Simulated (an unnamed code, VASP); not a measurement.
**Eu in VASP and in the unnamed code**

```
Eu
1.0
    -4.52400    4.52400    4.52400
     2.26200   -2.26200    2.26200
     2.26200    2.26200   -2.26200
Eu
2
Direct
  0.00000 0.00000 0.00000
  0.50000 0.00000 0.00000
```

Alike in both runs: task single point; functional r2SCAN; k mesh 4 × 8 × 8; collinear spin.

|  | VASP | unnamed code |
| --- | --- | --- |
| version | VASP 6.6.1 | unnamed code |
| potentials or method | VASP PAW PBE potentials, release 64 (Eu) | PAW plane waves |
| plane-wave cutoff (eV) | 520 | 500 |
| occupations | methfessel-paxton of order 1, width 0.0776 eV | cold, width 0.0776 eV |
| valence electrons in the cell | 34 | 34 |

|  | VASP | unnamed code | unnamed code less VASP |
| --- | --- | --- | --- |
| pressure (GPa) | -1.0 | -0.7 | +0.36 |
| net moment per atom (μB) | 7.76 | 7.76 | -0.002 |
| size of the moment on the site where the two differ most (μB) | 6.71 | 7.27 | +0.567 |

VASP's potentials were made for PBE, not for r2SCAN. Site moments also hang on the region over which each program counts them. The unnamed code's warnings: stability check not made.

Neither program's run includes spin-orbit coupling.
